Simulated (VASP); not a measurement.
A run of VASP 6.6.1 is set up as follows.

The input POSCAR:

```
H13O6F
1.0
    5.9814240000      0.0000000000      0.0000000000
    0.0000000000      5.9814240000      0.0000000000
    0.0000000000      0.0000000000      5.9814240000
O H F
6 13 1
Direct
    0.7225871298      0.6938983092      0.7969674111
    0.4012589644      0.4328066360      0.0463936347
    0.0839599400      0.8940680346      0.8833849598
    0.9038984697      0.5563892478      0.3902080842
    0.6722981016     -0.0821209130      0.2327706580
    0.5512734091      0.1219107691      0.6448798814
    0.7529143562      0.6373900262      0.6402655956
    0.6531387843      0.5694630576      0.8946364612
    0.2737642408      0.4936617100     -0.0295414604
    0.3534609819      0.3230836002      0.1662647557
    0.1878482448      0.9387898266      0.7636475863
   -0.0605207054      0.8453171017      0.8200221218
    0.9256157062      0.4212207662      0.3069670366
    0.8678033859      0.6402488772      0.2757537336
    0.5648487718     -0.0765035216      0.1108264520
    0.5756154387     -0.1042226734      0.3733224730
    0.5064680250      0.2459113415      0.7563750706
    0.5569576743     -0.0032768117      0.7492363023
    0.0917507269      1.0285176239      0.1115620628
    0.1771818885      1.1038675740      0.2291093225
```

The input INCAR.step1:

```
SYSTEM = H13O6F
ALGO = Normal
EDIFF = 1E-5
ENCUT = 580
GGA = PE
GGA_COMPAT = .False.
ISMEAR = -1
LASPH = .True.
LCHARG = .False.
LREAL = .False.
LWAVE = .True.
NBANDS = 44
NELM = 120
PREC = Accurate
SIGMA = 0.05
```

The input INCAR.step2:

```
SYSTEM = H13O6F
ALGO = Normal
EDIFF = 1E-6
ENCUT = 580
GGA_COMPAT = .False.
ISIF = 2
ISMEAR = -1
ISTART = 1
LASPH = .True.
LCHARG = .True.
LELF = .True.
LMIXTAU = .True.
LREAL = .False.
LVHAR = .True.
LWAVE = .False.
METAGGA = R2SCAN
NBANDS = 44
NELM = 120
PREC = Accurate
SIGMA = 0.05
```

KPOINTS

```
k-points
0
Gamma
  1 1 1
  0 0 0
```

Potentials or basis: VASP PAW PBE potentials, release 64 (O, H, F).

Run with:

```sh
$ cat potpaw_PBE.64/O/POTCAR potpaw_PBE.64/H/POTCAR potpaw_PBE.64/F/POTCAR > POTCAR
$ cp INCAR.step1 INCAR
$ mpirun -np 1 vasp_gam > vasp.out
$ cp INCAR.step2 INCAR
$ mpirun -np 1 vasp_gam > vasp.out
```

Question: Predict the pressure.

Answer: -1.6 GPa.

Question: Predict the largest force.

Answer: 7.113 eV/Å.

Stress tensor (GPa, compression positive):
```
-0.94 -1.03  3.97
-1.03 -0.03 -1.37
 3.97 -1.37 -3.72
```

Caveat: the k points lie up to 1.05 Å⁻¹ apart, too coarse for converged energies, forces and pressures; the PAW data sets were made with another functional, which shifts forces and pressure a little.

The r2SCAN single point behind this (20 atoms in its input) took 96 s of wall time on one MPI rank of Intel Xeon (Emerald Rapids). The host was shared, so the time is rough.
